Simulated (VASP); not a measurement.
# SnO3 (P6/mmm) in VASP: relaxation of cell and atoms with PBE

Aim: the relaxation of cell and atoms of SnO3 with PBE.

Program: VASP 6.6.1. These are calculated values, not measurements. Logs are shortened: lines on timing, memory, paths and dates and some standing lists are left out, and cuts for length are marked.

### 1 The cell of the first run

Symmetry: P6/mmm, No. 191, hexagonal system. Conventional cell: a = 4.231 Å, b = 4.231 Å, c = 4.400 Å, α = 90.00°, β = 90.00°, γ = 120.00°. Sn (site symmetry 6/mmm) has 12 O at 3.05 Å within 4.0 Å. O (site symmetry mmm) has 4 O at 2.12 Å within 2.8 Å.

The cell was generated, and may not be a known phase.

### 2 Relaxation of cell and atoms, PBE

INCAR

```
ALGO = Normal ; EDIFF = 1E-7
EDIFFG = -0.08 ; ENCUT = 600
GGA = PE ; GGA_COMPAT = F
IBRION = 2 ; ISIF = 3
ISMEAR = 0 ; LASPH = T
LCHARG = F ; LREAL = F
LWAVE = F ; NELM = 120
NELMIN = 4 ; NSW = 36
PREC = Accurate ; SIGMA = 0.2
```

KPOINTS

```
k-points
0
Gamma
  5 5 5
```

POSCAR

```
SnO3
1.0
    4.2312644500      0.0000000000      0.0000000000
   -2.1156322300      3.6643825100      0.0000000000
    0.0000000000      0.0000000000      4.4002956200
Sn O
1 3
Direct
    0.0000000000      0.0000000000      0.0000000000
    0.5000000000      0.0000000000      0.5000000000
    0.0000000000      0.5000000000      0.5000000000
    0.5000000000      0.5000000000      0.5000000000
```

Potentials or basis: VASP PAW PBE potentials, release 64 (Sn_d, O).

Launch:

```
cat potpaw_PBE.64/Sn_d/POTCAR potpaw_PBE.64/O/POTCAR > POTCAR
mpirun -np 1 vasp_std > vasp.out
```

OUTCAR:

```text
EDIFF = 1E-7
   EDIFFG = -0.08
   ENCUT = 600
   GGA = PE
   IBRION = 2
   ISIF = 3
   ISMEAR = 0
   LASPH = T
   LREAL = F
   NELM = 120
   NELMIN = 4
   NSW = 36
   PREC = Accurate

 ion  position               nearest neighbor table
   1  0.000  0.000  0.000-
   2  0.500  0.000  0.500-
   3  0.000  0.500  0.500-
   4  0.500  0.500  0.500-

  LATTYP: Found a hexagonal cell.
 ALAT       =     4.2312644500
 C/A-ratio  =     1.0399481460

  Lattice vectors:

 A1 = (   4.2312644500,   0.0000000000,   0.0000000000)
 A2 = (  -2.1156322300,   3.6643825100,   0.0000000000)
 A3 = (   0.0000000000,   0.0000000000,   4.4002956200)

Analysis of symmetry for initial positions (statically):
=====================================================================
 Subroutine PRICEL returns:
 Original cell was already a primitive cell.

 Routine SETGRP: Setting up the symmetry group for a
 hexagonal supercell.

 Subroutine GETGRP returns: Found 24 space group operations
 (whereof 24 operations were pure point group operations)
 out of a pool of 24 trial point group operations.

The static configuration has the point symmetry D_6h.

Analysis of symmetry for dynamics (positions and initial velocities):
=====================================================================
 Subroutine PRICEL returns:
 Original cell was already a primitive cell.

 Routine SETGRP: Setting up the symmetry group for a
 hexagonal supercell.

 Subroutine GETGRP returns: Found 24 space group operations
 (whereof 24 operations were pure point group operations)
 out of a pool of 24 trial point group operations.

The dynamic configuration has the point symmetry D_6h.

 Subroutine INISYM returns: Found 24 space group operations
 (whereof 24 operations are pure point group operations),
 and found     1 'primitive' translations

----------------------------------------------------------------------------------------

                                     Primitive cell

  volume of cell :      68.2265

  direct lattice vectors                    reciprocal lattice vectors
     4.231264450  0.000000000  0.000000000     0.236335973  0.136448638  0.000000000
    -2.115632230  3.664382510  0.000000000     0.000000000  0.272897275  0.000000000
     0.000000000  0.000000000  4.400295620     0.000000000  0.000000000  0.227257459

  length of vectors
     4.231264450  4.231264458  4.400295620     0.272897275  0.272897275  0.227257459

  position of ions in fractional coordinates (direct lattice)
     0.000000000  0.000000000  0.000000000
     0.500000000  0.000000000  0.500000000
     0.000000000  0.500000000  0.500000000
     0.500000000  0.500000000  0.500000000

  ion indices of the primitive-cell ions
   primitive index   ion index
                 1           1
                 2           2
                 3           3
                 4           4

----------------------------------------------------------------------------------------

 KPOINTS: k-points

Automatic generation of k-mesh.
 Grid dimensions read from file:
 generate k-points for:    5    5    5

 Generating k-lattice:

  Cartesian coordinates                     Fractional coordinates (reciprocal lattice)
     0.047267195  0.027289728  0.000000000     0.200000000 -0.000000000  0.000000000
     0.000000000  0.054579455  0.000000000     0.000000000  0.200000000  0.000000000
     0.000000000  0.000000000  0.045451492     0.000000000  0.000000000  0.200000000

  Length of vectors
     0.054579455  0.054579455  0.045451492

  Shift w.r.t. Gamma in fractional coordinates (k-lattice)
     0.000000000  0.000000000  0.000000000

 Subroutine IBZKPT returns following result:
 ===========================================

 Found     15 irreducible k-points:

 Following reciprocal coordinates:
            Coordinates               Weight
  0.000000  0.000000  0.000000      1.000000
  0.200000  0.000000  0.000000      6.000000
  0.400000  0.000000  0.000000      6.000000
  0.200000  0.200000  0.000000      6.000000
  0.400000  0.200000  0.000000      6.000000
  0.000000  0.000000  0.200000      2.000000
  0.200000  0.000000  0.200000     12.000000
  0.400000  0.000000  0.200000     12.000000
  0.200000  0.200000  0.200000     12.000000
  0.400000  0.200000  0.200000     12.000000
  0.000000  0.000000  0.400000      2.000000
  0.200000  0.000000  0.400000     12.000000
  0.400000  0.000000  0.400000     12.000000
  0.200000  0.200000  0.400000     12.000000
  0.400000  0.200000  0.400000     12.000000
   k-points           NKPTS =     15   k-points in BZ     NKDIM =     15   number of bands    NBANDS=     20
   number of dos      NEDOS =    301   number of ions     NIONS =      4
   total plane-waves  NPLWV =  46656
   dimension x,y,z NGX =    36 NGY =   36 NGZ =   36
   dimension x,y,z NGXF=    72 NGYF=   72 NGZF=   72
   ions per type =               1   3
   NGX,Y,Z   is equivalent  to a cutoff of  14.14, 14.14, 13.60 a.u.
   NGXF,Y,Z  is equivalent  to a cutoff of  28.29, 28.29, 27.20 a.u.
 SYSTEM =  unknown system
   PREC   = accura    normal or accurate (medium, high low for compatibility)
   ISTART =      0    job   : 0-new  1-cont  2-samecut
   ICHARG =      2    charge: 1-file 2-atom 10-const
   ISPIN  =      1    spin polarized calculation?
   LNONCOLLINEAR =      F non collinear calculations
   LSORBIT =      F    spin-orbit coupling
   LASPH  =      T    aspherical Exc in radial PAW
   ENCUT  =  600.0 eV  44.10 Ry    6.64 a.u.   8.45  8.45  8.79*2*pi/ulx,y,z
   NELM   =    120;   NELMIN=  4; NELMDL= -5     # of ELM steps
   EDIFF  = 0.1E-06   stopping-criterion for ELM
   LREAL  =      F    real-space projection
   EDIFFG = -.8E-01   stopping-criterion for IOM
   NSW    =     36    number of steps for IOM
   IBRION =      2    ionic relax: 0-MD 1-quasi-New 2-CG
   NFREE  =      1    steps in history (QN), initial steepest desc. (CG)
   ISIF   =      3    stress and relaxation
   ISYM   =      2    0-nonsym 1-usesym 2-fastsym
   POTIM  = 0.5000    time-step for ionic-motion
   TEBEG  =    0.0;   TEEND  =   0.0 temperature during run
   PSTRESS=    0.0 pullay stress
   NELECT =      32.0000    total number of electrons
   NUPDOWN=      -1.0000    fix difference up-down
   EMIN   =  10.00;   EMAX   =-10.00  energy-range for DOS
   EFERMI =   0.00;   METHOD = LEGACY
   ISMEAR =     0;   SIGMA  =   0.20  broadening in eV -4-tet -1-fermi 0-gaus
   EFERMI_NEDOS =   21; number of points for ismear=-14 and -15
   IALGO  =     38    algorithm
   IMIX   =      4    mixing-type and parameters
     AMIX     =   0.40;   BMIX     =  1.00
     AMIX_MAG =   1.60;   BMIX_MAG =  1.00
  volume/ion in A,a.u.               =      17.06       115.10
  Fermi-wavevector in a.u.,A,eV,Ry     =   1.271961  2.403658 22.012668  1.617885
  Thomas-Fermi vector in A             =   2.404866
   LORBIT       =      0    0 simple, 1 ext, 2 COOP (PROOUT), +10 PAW based schemes
   GGA     = PE    functional components
   LHFCALC =     F    Hartree Fock is set to
   AEXX    =    0.0000 exact exchange contribution
   IVDW    =     0    specifies the selected vdW correction
   LEPSILON=     F    determine dielectric tensor
   LRPA    =     F    only Hartree local field effects (RPA)
 conjugate gradient relaxation of ions
 non-spin polarized calculation
 Gauss-broadening in eV      SIGMA  =   0.20
  energy-cutoff  :      600.00
  volume of cell :       68.23
 maximum number of plane-waves:      2310
 NGX is ok and might be reduce to    36

--------------------------------------- Ionic step        1  -------------------------------------------

 number of electron      31.9999996 magnetization

 Free energy of the ion-electron system (eV)
  ---------------------------------------------------
  ext. energy  EPLUGINS =         0.00000000
  ---------------------------------------------------
  free energy    TOTEN  =       -15.66321876 eV

  energy without entropy =      -15.60076709  energy(sigma->0) =      -15.63199292

 E-fermi :   2.3573     XC(G=0):  -9.3554

 val. band max:        2.3508049804   @ k =   0.4000   0.2000   0.2000
 cond. band min:       2.4116222497   @ k =   0.4000   0.2000   0.4000
 fundamental gap:      0.0608172692
 Fermi energy:         2.3572971206

 k-point     1 :       0.0000    0.0000    0.0000
  band No.  band energies     occupation
      1     -19.4432      2.00000
      2     -19.4432      2.00000
      3     -19.3890      2.00000
      4     -19.3715      2.00000
      5     -19.3715      2.00000
      6     -16.1826      2.00000
[... 12 lines left out ...]
     19       6.6898      0.00000
     20       6.6898      0.00000

 k-point     2 :       0.2000    0.0000    0.0000
  band No.  band energies     occupation
      1     -19.4433      2.00000
      2     -19.4389      2.00000
      3     -19.3865      2.00000
      4     -19.3733      2.00000
      5     -19.3720      2.00000
      6     -15.9615      2.00000
[... 12 lines left out ...]
     19       5.0533      0.00000
     20       6.2798      0.00000
[... 530 lines left out ...]
  FORCE on cell =-STRESS in cart. coord.  units (eV):
  Direction    XX          YY          ZZ          XY          YZ          ZX
  --------------------------------------------------------------------------------------
  -------------------------------------------------------------------------------------
  Total       -0.4222526     -0.4222526     -0.4380864      0.0000000      0.0000000      0.0000000
  in kB      -13.6642631    -13.6642631    -14.1766529      0.0000000      0.0000000      0.0000000
  external PRESSURE =     -13.8350597 kB  Pullay stress =       0.0000000 kB

 VOLUME and BASIS-vectors are now :
 -----------------------------------------------------------------------------
  energy-cutoff  :      600.00
  volume of cell :       49.51
      direct lattice vectors                 reciprocal lattice vectors
     4.138273998  0.000000000  0.000000000     0.241646638  0.139514752  0.000000000
    -2.069137004  3.583850416 -0.000000000    -0.000000000  0.279029503  0.000000000
     0.000000000 -0.000000000  3.338316691    -0.000000000  0.000000000  0.299552167

 POSITION                                       TOTAL-FORCE (eV/Angst)
 -----------------------------------------------------------------------------------
     -2.06914      3.58385      3.33832        -0.000000     -0.000000      0.000000
      2.06914      0.00000      1.66916         0.000000     -0.000000      0.000000
     -1.03457      1.79193      1.66916        -0.000000     -0.000000      0.000000
      1.03457      1.79193      1.66916         0.000000      0.000000      0.000000
 -----------------------------------------------------------------------------------
    total drift:                               -0.000000      0.000000      0.000000

  FREE ENERGIE OF THE ION-ELECTRON SYSTEM (eV)
  ---------------------------------------------------
  free  energy   TOTEN  =       -17.2181740738 eV

  energy  without entropy=      -17.1718832097  energy(sigma->0) =      -17.19502864

--------------------------------------- Ionic step        8  -------------------------------------------

 number of electron      31.9999997 magnetization

 Free energy of the ion-electron system (eV)
  ---------------------------------------------------
  ext. energy  EPLUGINS =         0.00000000
  ---------------------------------------------------
  free energy    TOTEN  =       -17.22159657 eV

  energy without entropy =      -17.17478996  energy(sigma->0) =      -17.19819327

 E-fermi :   5.3971     XC(G=0): -11.0939

 val. band max:        5.3112493453   @ k =   0.4000   0.2000   0.4000
 cond. band min:       5.3992913297   @ k =   0.4000   0.0000   0.2000
 fundamental gap:      0.0880419844
 Fermi energy:         5.3971408910

 k-point     1 :       0.0000    0.0000    0.0000
  band No.  band energies     occupation
      1     -15.5706      2.00000
      2     -15.4415      2.00000
      3     -15.4415      2.00000
      4     -15.3854      2.00000
      5     -15.3854      2.00000
      6     -14.7690      2.00000
[... 12 lines left out ...]
     19      12.5429      0.00000
     20      12.5429      0.00000

 k-point     2 :       0.2000    0.0000    0.0000
  band No.  band energies     occupation
      1     -15.5610      2.00000
      2     -15.4438      2.00000
      3     -15.4248      2.00000
      4     -15.3900      2.00000
      5     -15.3867      2.00000
      6     -14.5062      2.00000
[... 12 lines left out ...]
     19      10.6908      0.00000
     20      12.0453      0.00000
[... 302 lines left out ...]
  FORCE on cell =-STRESS in cart. coord.  units (eV):
  Direction    XX          YY          ZZ          XY          YZ          ZX
  --------------------------------------------------------------------------------------
  -------------------------------------------------------------------------------------
  Total        0.1132995      0.1132995      0.0323924     -0.0000000     -0.0000000     -0.0000000
  in kB        3.7347477      3.7347477      1.0677666     -0.0000000     -0.0000000     -0.0000000
  external PRESSURE =       2.8457540 kB  Pullay stress =       0.0000000 kB

 VOLUME and BASIS-vectors are now :
 -----------------------------------------------------------------------------
  energy-cutoff  :      600.00
  volume of cell :       48.60
      direct lattice vectors                 reciprocal lattice vectors
     4.124374333  0.000000000  0.000000000     0.242461018  0.139984934  0.000000000
    -2.062187171  3.571812952 -0.000000000    -0.000000000  0.279969868  0.000000000
     0.000000000 -0.000000000  3.299366868    -0.000000000  0.000000000  0.303088453

 POSITION                                       TOTAL-FORCE (eV/Angst)
 -----------------------------------------------------------------------------------
      0.00000      0.00000      0.00000         0.000000      0.000000      0.000000
      2.06219      0.00000      1.64968        -0.000000      0.000000      0.000000
      3.09328      1.78591      1.64968         0.000000     -0.000000      0.000000
      1.03109      1.78591      1.64968         0.000000     -0.000000      0.000000
 -----------------------------------------------------------------------------------
    total drift:                               -0.000000      0.000000      0.000000

  FREE ENERGIE OF THE ION-ELECTRON SYSTEM (eV)
  ---------------------------------------------------
  free  energy   TOTEN  =       -17.2215965661 eV

  energy  without entropy=      -17.1747899649  energy(sigma->0) =      -17.19819327

 reached required accuracy - stopping structural energy minimisation
```

It took 2.8 min on 1 thread of Intel Xeon 8481C, shared host; peak memory 0.22 GiB.

What came out:

```yaml
Free_energy: -17.2216 eV
Relaxed_volume: 12.15 Å³/atom
Relaxed_cell: a = 4.124 Å, b = 4.124 Å, c = 3.299 Å, α = 90.00°, β = 90.00°, γ = 120.00°
Space_group_after_relaxing_to_0.1_Å: P6/mmm (No. 191)
Energy_gained_by_relaxing: 389.6 meV/atom
Ionic_steps: 8
Pressure_after_relaxing: 0.3 GPa
Band_gap_on_the_k_mesh: zero (bands 16 and 17 overlap by 1.21 eV)
```

The path:
| step | energy change (eV) | largest force (eV/Å) | pressure (GPa) | volume (Å³) |
| --- | --- | --- | --- | --- |
| 1 | 0.0000 | 0.0000 | -13.94 | 68.23 |
| 2 | -1.1556 | 0.0000 | -3.96 | 54.49 |
| 3 | -1.2715 | 0.0000 | 1.92 | 50.87 |
| 4 | -1.2810 | 0.0000 | 4.17 | 49.75 |
| 5 | -1.5186 | 0.0000 | 0.37 | 49.68 |
| 6 | -1.5540 | 0.0000 | -1.14 | 49.54 |
| 7 | -1.5550 | 0.0000 | -1.38 | 49.51 |
| 8 | -1.5584 | 0.0000 | 0.28 | 48.60 |

Final structure:
```xyz
4
Lattice="4.1244 0.0000 0.0000 -2.0622 3.5718 0.0000 0.0000 0.0000 3.2994" Properties=species:S:1:pos:R:3 pbc="T T T"
Sn    0.0000    0.0000    0.0000
O     2.0622    0.0000    1.6497
O     3.0933    1.7859    1.6497
O     1.0311    1.7859    1.6497
```

Caveat: the volume moved by over 15 % at a fixed basis, so the end points are rough; spin-orbit coupling is left out, which moves the levels of the heavy elements.

The gap in the log of VASP goes by the Fermi energy; the results here count the filled bands.